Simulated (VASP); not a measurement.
# Al64O (a cell with a defect) in VASP: a series of runs

The runs below take Al64O (a cell with a defect) through single point, with PBE.

Program: VASP 6.6.1. These are calculated values, not measurements. Logs are shortened: lines on timing, memory, paths and dates and some standing lists are left out, and cuts for length are marked.

### 1 The cell of the first run

The cell holds a defect, 65 atoms: a = 11.424 Å, b = 11.424 Å, c = 11.424 Å, α = 60.00°, β = 60.00°, γ = 60.00°.

### 2 Single point, PBE

File INCAR:

```
SYSTEM = Al64O
PREC = Accurate ; ENCUT = 520
EDIFF = 1E-6 ; ISMEAR = 1
SIGMA = 0.1 ; LREAL = Auto
LASPH = .True. ; NELM = 60
ALGO = Normal ; ISIF = 2
LWAVE = .False. ; LCHARG = .False.
GGA = PE ; NBANDS = 137
LUSENCCL = .False.
```

File KPOINTS:

```
Automatic mesh
0
Gamma
  2 2 2
  0 0 0
```

File POSCAR:

```
Al64O
1.0
    0.0000000000      8.0778592000      8.0778592000
    8.0778592000      0.0000000000      8.0778592000
    8.0778592000      8.0778592000      0.0000000000
Al O
64 1
Direct
    0.0013778698     -0.0004691872     -0.0008052297
   -0.0003766404      0.0017125912      0.2487779543
   -0.0022047523      0.0030767904      0.4992110391
   -0.0003819921      0.0017108085      0.7491859049
   -0.0003891927      0.2491079634      0.0013748609
    0.0008364748      0.2503195331      0.2499724098
    0.0008238818      0.2503198858      0.4981691448
   -0.0003926108      0.2491059659      0.7492033604
   -0.0021987507      0.4995487426      0.0027484965
    0.0008452688      0.4984880127      0.2499810785
   -0.0021875810      0.4995489543      0.4991952240
   -0.0014252671      0.4981955018      0.7512619819
   -0.0003810014      0.7495301953      0.0013758337
   -0.0003804894      0.7495286022      0.2487715277
   -0.0013935284      0.7515843381      0.4978372289
   -0.0014102869      0.7515874495      0.7512734151
    0.2504221958     -0.0002548860     -0.0005361463
    0.2500659509      0.0030665068      0.2469567865
    0.2500643701      0.0030777835      0.4992043158
    0.2504246305     -0.0002485730      0.7496749973
    0.2500549184      0.2472928604      0.0027491690
    0.2490141161      0.2503283868      0.2499704106
    0.2500527635      0.2472968173      0.4991892365
    0.2487009402      0.2480604757      0.7512627793
    0.2500506813      0.4995495396      0.0027455993
    0.2500567564      0.4995476532      0.2469639338
    0.2450782478      0.4945473197      0.4942460770
    0.2450839111      0.4945515725      0.7654282742
    0.2504234460      0.7499883822     -0.0005425425
    0.2487073313      0.7515707766      0.2477541103
    0.2450614301      0.7657470936      0.4942494678
    0.2487021250      0.7515828931      0.7512721728
    0.5005213293     -0.0002512924     -0.0005438908
    0.5000380934      0.0017180806      0.2487676224
    0.5005328767     -0.0002420310      0.4995611480
    0.5010115817     -0.0020209542      0.7501479850
    0.5000443850      0.2491069968      0.0013804828
    0.5000427290      0.2491071933      0.2487639052
    0.5021045334      0.2480917975      0.4978309239
    0.5021058432      0.2480790701      0.7512695707
    0.5005046724      0.4999136431     -0.0005503831
    0.5020909195      0.4982010320      0.2477433694
    0.5162745118      0.4945402068      0.4942434929
    0.5020954678      0.4981965507      0.7512694222
    0.5010224747      0.7505238655     -0.0024262419
    0.5020990797      0.7515741312      0.2477626509
    0.5020989397      0.7515799514      0.4978420231
    0.5010166383      0.7505182430      0.7501571731
    0.7500451378     -0.0004580616     -0.0008073407
    0.7500576812     -0.0004559994      0.2504995879
    0.7502814931     -0.0002385613      0.4995699572
    0.7502753679     -0.0002403665      0.7496802986
    0.7500324238      0.2508843629     -0.0008143111
    0.7522320247      0.2491065423      0.2487611460
    0.7535899773      0.2472865686      0.4992055543
    0.7522264134      0.2491026016      0.7492017428
    0.7502602845      0.4999186962     -0.0005465768
    0.7535764236      0.4995508044      0.2469584843
    0.7535806726      0.4995567959      0.4992038279
    0.7502635864      0.4999230436      0.7496665284
    0.7502646262      0.7500028541     -0.0005458699
    0.7522317129      0.7495329967      0.2487641673
    0.7502779639      0.7500118724      0.4995624392
    0.7484646695      0.7505145635      0.7501550806
    0.3128816003      0.5623525562      0.5620337148
```

Potentials or basis: VASP PAW PBE potentials, release 64 (Al, O).

The run is started by

```
> cat potpaw_PBE.64/Al/POTCAR potpaw_PBE.64/O/POTCAR > POTCAR
> mpirun -np 1 vasp_std > vasp.out
```

OUTCAR:

```text
SYSTEM = Al64O
   PREC = Accurate
   ENCUT = 520
   EDIFF = 1E-6
   ISMEAR = 1
   LREAL = Auto
   LASPH = .True.
   NELM = 60
   ISIF = 2
   GGA = PE

 ion  position               nearest neighbor table
   1  0.001  1.000  0.999-  20 2.85  17 2.85  29 2.85   8 2.85   5 2.85  14 2.85  13 2.85   2 2.85
                             4 2.85  50 2.87  49 2.87  53 2.87
   2  1.000  0.002  0.249-  54 2.83   5 2.83  15 2.85  30 2.85  50 2.85   1 2.85   6 2.85  17 2.86
                            51 2.86   3 2.86  18 2.86  14 2.88
   3  0.998  0.003  0.499-  31 2.77  55 2.79   7 2.84   6 2.84  51 2.84  52 2.84   2 2.86   4 2.86
                            15 2.88  16 2.88  18 2.88  19 2.88
   4  1.000  0.002  0.749-  56 2.83   8 2.83  16 2.85  32 2.85  49 2.85   1 2.85   7 2.85  52 2.86
                            20 2.86   3 2.86  19 2.86  13 2.88
   5  1.000  0.249  0.001-  54 2.83   2 2.83  12 2.85  24 2.85   1 2.85  53 2.85   6 2.85  57 2.86
                            17 2.86   9 2.86  21 2.86   8 2.88
   6  0.001  0.250  0.250-  10 2.84  22 2.84   7 2.84  21 2.84   9 2.84  55 2.84   3 2.84  18 2.84
                            58 2.84   2 2.85   5 2.85  54 2.85
   7  0.001  0.250  0.498-  10 2.84   6 2.84  22 2.84  23 2.84  55 2.84  11 2.84   3 2.84  59 2.84
                            19 2.84   4 2.85  56 2.85   8 2.85
   8  1.000  0.249  0.749-  56 2.83   4 2.83  24 2.85  12 2.85  53 2.85   1 2.85   7 2.85  60 2.86
                            20 2.86  11 2.86  23 2.86   5 2.88
   9  0.998  0.500  0.003-  28 2.77  58 2.79  10 2.84   6 2.84  61 2.84  57 2.84  13 2.86   5 2.86
[... 96 lines left out ...]
                            64 2.86  54 2.86   5 2.86  61 2.86
  58  0.754  0.500  0.247-  43 2.77   9 2.79   6 2.84  10 2.84  61 2.84  57 2.84  62 2.86  54 2.86
                            46 2.88  42 2.88  59 2.88  55 2.88
  59  0.754  0.500  0.499-  43 2.77  11 2.79   7 2.84  10 2.84  63 2.84  60 2.84  62 2.86  56 2.86
                            47 2.88  44 2.88  58 2.88  55 2.88
  60  0.750  0.500  0.750-  44 2.84  12 2.84  59 2.84  11 2.84  53 2.85  41 2.85  57 2.85  48 2.86
                            64 2.86  56 2.86   8 2.86  63 2.86
  61  0.750  0.750  0.999-  46 2.84  16 2.84  58 2.84   9 2.84  49 2.85  33 2.85  52 2.85  45 2.86
                            64 2.86  62 2.86  13 2.86  57 2.86
  62  0.752  0.750  0.249-  13 2.83  14 2.83  47 2.85  46 2.85  49 2.85  50 2.85  10 2.85  61 2.86
                            63 2.86  59 2.86  58 2.86  34 2.88
  63  0.750  0.750  0.500-  15 2.84  47 2.84  59 2.84  11 2.84  50 2.85  35 2.85  51 2.85  48 2.86
                            64 2.86  62 2.86  14 2.86  60 2.86
  64  0.748  0.751  0.750-  45 2.83  48 2.83  36 2.83  52 2.86  51 2.86  60 2.86  63 2.86  61 2.86
                            57 2.86  12 2.87  16 2.87  15 2.87
  65  0.313  0.562  0.562-  43 1.90  31 1.90  28 1.90  27 1.90

  LATTYP: Found a face centered cubic cell.
 ALAT       =    16.1557184000

  Lattice vectors:

 A1 = (   0.0000000000,   8.0778592000,   8.0778592000)
 A2 = (   8.0778592000,   0.0000000000,   8.0778592000)
 A3 = (   8.0778592000,   8.0778592000,   0.0000000000)

Analysis of symmetry for initial positions (statically):
=====================================================================
 Subroutine PRICEL returns:
 Original cell was already a primitive cell.

 Routine SETGRP: Setting up the symmetry group for a
 face centered cubic supercell.

 Subroutine GETGRP returns: Found  1 space group operations
 (whereof  1 operations were pure point group operations)
 out of a pool of 48 trial point group operations.

The static configuration has the point symmetry C_1 .

Analysis of symmetry for dynamics (positions and initial velocities):
=====================================================================
 Subroutine PRICEL returns:
 Original cell was already a primitive cell.

 Routine SETGRP: Setting up the symmetry group for a
 face centered cubic supercell.

 Subroutine GETGRP returns: Found  1 space group operations
 (whereof  1 operations were pure point group operations)
 out of a pool of 48 trial point group operations.

The dynamic configuration has the point symmetry C_1 .

 Subroutine INISYM returns: Found  1 space group operations
 (whereof  1 operations are pure point group operations),
 and found     1 'primitive' translations

----------------------------------------------------------------------------------------

                                     Primitive cell

[... 172 lines left out ...]
            Coordinates               Weight
  0.000000  0.000000  0.000000      1.000000
  0.500000  0.000000  0.000000      1.000000
  0.000000  0.500000  0.000000      1.000000
  0.000000  0.000000  0.500000      1.000000
  0.500000  0.500000  0.500000      1.000000
  0.500000  0.500000  0.000000      1.000000
  0.000000  0.500000  0.500000      1.000000
  0.500000  0.000000  0.500000      1.000000
   k-points           NKPTS =      8   k-points in BZ     NKDIM =      8   number of bands    NBANDS=    137
   number of dos      NEDOS =    301   number of ions     NIONS =     65
   total plane-waves  NPLWV = 729000
   dimension x,y,z NGX =    90 NGY =   90 NGZ =   90
   dimension x,y,z NGXF=   180 NGYF=  180 NGZF=  180
   ions per type =              64   1
   NGX,Y,Z   is equivalent  to a cutoff of  13.10, 13.10, 13.10 a.u.
   NGXF,Y,Z  is equivalent  to a cutoff of  26.19, 26.19, 26.19 a.u.
 SYSTEM =  Al64O
   PREC   = accura    normal or accurate (medium, high low for compatibility)
   ISTART =      0    job   : 0-new  1-cont  2-samecut
   ICHARG =      2    charge: 1-file 2-atom 10-const
   ISPIN  =      1    spin polarized calculation?
   LNONCOLLINEAR =      F non collinear calculations
   LSORBIT =      F    spin-orbit coupling
   LASPH  =      T    aspherical Exc in radial PAW
   ENCUT  =  520.0 eV  38.22 Ry    6.18 a.u.  21.24 21.24 21.24*2*pi/ulx,y,z
   NELM   =     60;   NELMIN=  2; NELMDL= -5     # of ELM steps
   EDIFF  = 0.1E-05   stopping-criterion for ELM
   LREAL  =      T    real-space projection
   EDIFFG = 0.1E-04   stopping-criterion for IOM
   NSW    =      0    number of steps for IOM
   IBRION =     -1    ionic relax: 0-MD 1-quasi-New 2-CG
   NFREE  =      0    steps in history (QN), initial steepest desc. (CG)
   ISIF   =      2    stress and relaxation
   ISYM   =      2    0-nonsym 1-usesym 2-fastsym
   POTIM  = 0.5000    time-step for ionic-motion
   TEBEG  =    0.0;   TEEND  =   0.0 temperature during run
   PSTRESS=    0.0 pullay stress
   NELECT =     198.0000    total number of electrons
   NUPDOWN=      -1.0000    fix difference up-down
   EMIN   =  10.00;   EMAX   =-10.00  energy-range for DOS
   EFERMI =   0.00;   METHOD = LEGACY
   ISMEAR =     1;   SIGMA  =   0.10  broadening in eV -4-tet -1-fermi 0-gaus
   EFERMI_NEDOS =   21; number of points for ismear=-14 and -15
   IALGO  =     38    algorithm
   IMIX   =      4    mixing-type and parameters
     AMIX     =   0.40;   BMIX     =  1.00
     AMIX_MAG =   1.60;   BMIX_MAG =  1.00
  volume/ion in A,a.u.               =      16.22       109.45
  Fermi-wavevector in a.u.,A,eV,Ry     =   0.937541  1.771696 11.959292  0.878983
  Thomas-Fermi vector in A             =   2.064662
   LORBIT       =      0    0 simple, 1 ext, 2 COOP (PROOUT), +10 PAW based schemes
   GGA     = PE    functional components
   LHFCALC =     F    Hartree Fock is set to
   AEXX    =    0.0000 exact exchange contribution
   IVDW    =     0    specifies the selected vdW correction
   LEPSILON=     F    determine dielectric tensor
   LRPA    =     F    only Hartree local field effects (RPA)
 non-spin polarized calculation
 Methfessel and Paxton  Order N= 1 SIGMA  =   0.10
  energy-cutoff  :      520.00
  volume of cell :     1054.19
 maximum number of plane-waves:     28475
 NGX is ok and might be reduce to    90

 number of electron     197.9999998 magnetization

 Free energy of the ion-electron system (eV)
  ---------------------------------------------------
  ext. energy  EPLUGINS =         0.00000000
  ---------------------------------------------------
  free energy    TOTEN  =      -247.85299044 eV

  energy without entropy =     -247.80650689  energy(sigma->0) =     -247.83749592

 E-fermi :   8.1430     XC(G=0): -10.2334

 val. band max:        7.8935451092   @ k =   0.5000   0.0000   0.5000
 cond. band min:       8.1640218271   @ k =   0.5000   0.0000   0.0000
 fundamental gap:      0.2704767179
 Fermi energy:         8.1430024802

 k-point     1 :       0.0000    0.0000    0.0000
  band No.  band energies     occupation
      1     -13.2418      2.00000
      2      -3.0341      2.00000
      3      -1.5211      2.00000
      4      -1.5210      2.00000
      5      -1.5208      2.00000
      6      -1.4224      2.00000
[... 901 lines left out ...]
    110       8.9711     -0.00000
    111       9.0595     -0.00000
 [bands above 111 left out]

------------------------ aborting loop because EDIFF is reached ----------------------------------------

  FORCE on cell =-STRESS in cart. coord.  units (eV):
  Direction    XX          YY          ZZ          XY          YZ          ZX
  --------------------------------------------------------------------------------------
  -------------------------------------------------------------------------------------
  Total        4.7497909      4.7439031      4.7474109      0.0058362     -0.0098983      0.0070680
  in kB        7.2188205      7.2098720      7.2152033      0.0088699     -0.0150436      0.0107421
  external PRESSURE =       7.2146319 kB  Pullay stress =       0.0000000 kB

 VOLUME and BASIS-vectors are now :
 -----------------------------------------------------------------------------
  energy-cutoff  :      520.00
  volume of cell :     1054.19
      direct lattice vectors                 reciprocal lattice vectors
     0.000000000  8.077859200  8.077859200    -0.061897588  0.061897588  0.061897588
     8.077859200  0.000000000  8.077859200     0.061897588 -0.061897588  0.061897588
     8.077859200  8.077859200  0.000000000     0.061897588  0.061897588 -0.061897588

 POSITION                                       TOTAL-FORCE (eV/Angst)
 -----------------------------------------------------------------------------------
     16.14542      8.08248      8.08520        -0.000992     -0.001054      0.000142
      2.02343     10.08441      8.08865        -0.000239     -0.001900     -0.001860
      4.05741     12.09261      8.08490         0.002270     -0.003694      0.000251
      6.06564     14.12659      8.08859         0.002142     -0.000353     -0.002129
      2.02336      8.08582     10.08697        -0.000074     -0.002237     -0.002291
      4.04129      2.02600      2.02880         0.000532      0.000580      0.001638
[... 57 lines left out ...]
     12.12220     12.10564     12.10854        -0.001137      0.002312      0.001259
      9.08263      7.06744      7.07002         0.001008     -0.000294     -0.001800
 -----------------------------------------------------------------------------------
    total drift:                                0.014075     -0.009985     -0.008461

  FREE ENERGIE OF THE ION-ELECTRON SYSTEM (eV)
  ---------------------------------------------------
  free  energy   TOTEN  =      -247.8529904390 eV

  energy  without entropy=     -247.8065068912  energy(sigma->0) =     -247.83749592
```

It took 6.9 min on 1 × NVIDIA H100 80GB with 1 thread of AMD EPYC 7R13 (Zen 3), shared host; peak memory 2.3 GiB.

What came out:

* Free energy: -247.8530 eV
* Pressure: 0.7 GPa
* Largest force: 0.008 eV/Å
* Band gap on the k mesh: zero (bands 99 and 100 overlap by 0.84 eV)

Forces on the atoms (eV/Å):
```
Al  -0.001 -0.001  0.000
Al   0.000 -0.002 -0.002
Al   0.002 -0.004  0.000
Al   0.002  0.000 -0.002
Al   0.000 -0.002 -0.002
Al   0.001  0.001  0.002
Al  -0.002  0.001  0.002
Al   0.000 -0.001 -0.002
Al   0.003  0.000 -0.004
Al  -0.002  0.000  0.000
Al   0.001 -0.003 -0.003
Al  -0.001  0.001  0.001
Al   0.002 -0.002 -0.001
Al   0.000 -0.002  0.000
Al   0.000  0.001  0.001
Al  -0.002  0.000  0.000
Al   0.001  0.000  0.001
Al   0.003  0.000  0.001
Al   0.000 -0.002  0.001
Al   0.000  0.000  0.001
Al   0.001  0.002  0.000
Al  -0.001  0.004  0.002
Al  -0.001 -0.002  0.000
Al   0.001  0.000  0.002
Al   0.000  0.002 -0.002
Al  -0.002  0.000 -0.002
Al  -0.003 -0.002 -0.002
Al   0.002  0.004 -0.003
Al  -0.001 -0.001 -0.001
Al   0.002  0.001  0.000
Al   0.001 -0.003  0.004
Al  -0.001  0.000 -0.001
Al   0.003 -0.001  0.000
Al   0.000 -0.001  0.001
Al   0.003 -0.001 -0.001
Al  -0.002  0.002  0.001
Al  -0.001 -0.001  0.000
Al  -0.002 -0.001 -0.001
Al   0.000  0.000  0.001
Al   0.000  0.000  0.002
Al   0.002  0.000 -0.001
Al   0.000  0.003  0.000
Al  -0.003  0.005  0.005
Al  -0.002  0.000  0.001
Al  -0.002  0.001  0.002
Al   0.000  0.002  0.001
Al  -0.001  0.000  0.000
Al  -0.001  0.001  0.001
Al   0.001  0.001  0.000
Al  -0.001 -0.003  0.001
Al   0.001  0.001  0.000
Al   0.000  0.000  0.001
Al  -0.001  0.001 -0.002
Al   0.001  0.001  0.000
Al   0.001 -0.002  0.000
Al   0.001  0.000  0.000
Al   0.000  0.000  0.002
Al   0.000  0.000 -0.002
Al   0.000 -0.001 -0.001
Al  -0.001  0.001  0.001
Al  -0.001  0.000  0.000
Al   0.001  0.000  0.000
Al   0.000  0.001 -0.001
Al  -0.001  0.002  0.001
O    0.001  0.000 -0.002
```

[end of part 1 of 4]

The gap in the log of VASP goes by the Fermi energy; the results here count the filled bands.